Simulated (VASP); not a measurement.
Crystal: Si3C2.

```
Si C
1.0
     2.70402    0.00000    0.00000
    -1.35201    2.34175    0.00000
     0.00000    0.00000   22.49358
Si C
6 4
Direct
  0.33333 0.66667 0.25000
  0.33333 0.66667 0.65000
  0.33333 0.66667 0.85000
  0.66667 0.33333 0.15000
  0.66667 0.33333 0.35000
  0.66667 0.33333 0.75000
  0.33333 0.66667 0.05000
  0.33333 0.66667 0.45000
  0.66667 0.33333 0.55000
  0.66667 0.33333 0.95000
```

```yaml
Program: VASP 6.6.1
Task: relaxation of cell and atoms
Functional: PBE
Potentials_or_basis: VASP PAW PBE potentials, release 64 (Si, C)
Cutoff: 600 eV
k_mesh: 6 × 6 × 1
Occupations: gaussian, width 0.1 eV
Spin: no spin polarisation
```

At the start: pressure -12.8 GPa; volume 14.24 Å³/atom.

Q: How do energy, volume and symmetry change on relaxing?

A: Over 39 steps the energy falls by 1945.3 meV/atom and the volume is 13.66 Å³/atom (-4.1 %); space group P6_3/mmc (No. 194, to 0.1 Å) before and after.

The path:
```csv
step,energy change (eV),largest force (eV/Å),pressure (GPa),volume (Å³)
1,0.0000,1.2795,-12.78,142.43
2,-1.6838,2.0240,-2.98,120.25
3,-1.9728,2.4007,6.65,109.53
4,-3.2849,2.6825,11.97,103.76
5,-4.0663,1.9539,58.12,86.49
6,-4.3719,2.0824,61.01,86.19
7,-4.7293,1.8143,70.11,85.34
8,-5.4970,1.5164,63.01,86.91
9,-7.5870,1.5035,43.40,91.74
10,-10.4330,1.9957,16.11,101.86
11,-11.8408,2.4577,-11.54,123.96
12,-11.9330,2.5068,-7.89,119.40
13,-12.4587,2.5481,-8.34,120.74
14,-13.8212,3.7762,-9.34,124.59
15,-14.9860,3.5790,-9.14,131.33
16,-16.4590,2.8836,-5.74,127.95
17,-18.4296,0.4627,5.16,118.13
18,-18.4295,0.3825,5.58,117.75
19,-18.7180,0.3878,1.20,121.83
20,-18.8283,0.6080,-2.76,126.07
21,-18.9929,0.3291,0.97,124.56
22,-19.0131,0.4202,5.16,123.11
23,-19.0240,0.3489,3.45,123.67
24,-19.1246,0.3902,2.37,126.80
25,-19.2851,0.3726,1.59,131.12
26,-19.3223,0.1672,2.16,139.45
27,-19.3352,0.2121,1.91,137.80
28,-19.3486,0.2959,1.59,135.50
29,-19.3406,0.3374,1.50,133.32
30,-19.3497,0.3060,1.56,135.11
31,-19.3456,0.2266,-3.11,138.33
32,-19.3658,0.2703,-0.72,136.62
33,-19.3900,0.1992,-0.58,136.41
34,-19.4255,0.1866,-0.10,135.76
35,-19.4263,0.2035,-0.02,135.65
36,-19.4401,0.1356,0.71,135.45
37,-19.4430,0.0916,1.25,135.30
38,-19.4483,0.0647,0.76,135.74
39,-19.4527,0.0179,-0.20,136.62
```

Final structure:
```cif
data_structure
_symmetry_space_group_name_H-M 'P 1'
_symmetry_Int_Tables_number 1
_cell_length_a 3.0988
_cell_length_b 3.0988
_cell_length_c 16.4279
_cell_angle_alpha 90.000
_cell_angle_beta 90.000
_cell_angle_gamma 120.000
_cell_volume 136.62
loop_
_atom_site_label
_atom_site_type_symbol
_atom_site_fract_x
_atom_site_fract_y
_atom_site_fract_z
_atom_site_occupancy
Si1 Si 0.33333 0.66667 0.25000 1
Si2 Si 0.33333 0.66667 0.58014 1
Si3 Si 0.33333 0.66667 0.91986 1
Si4 Si 0.66667 0.33333 0.08014 1
Si5 Si 0.66667 0.33333 0.41986 1
Si6 Si 0.66667 0.33333 0.75000 1
C1 C 0.33333 0.66667 0.08280 1
C2 C 0.33333 0.66667 0.41720 1
C3 C 0.66667 0.33333 0.58280 1
C4 C 0.66667 0.33333 0.91720 1
```

Caveat: the k points lie up to 0.39 Å⁻¹ apart in the final cell, too coarse for converged energies and pressures of a metal; a cell axis changed by over 15 % at a fixed basis, so the end point is rough.

Run time: the PBE cell relaxation behind this (10 atoms in its input) needed 10 min on one MPI rank of Intel Xeon 6975P-C (Granite Rapids). The command was `mpirun -np 1 vasp_std > vasp.out`. The host was shared with other jobs, which can slow a run.
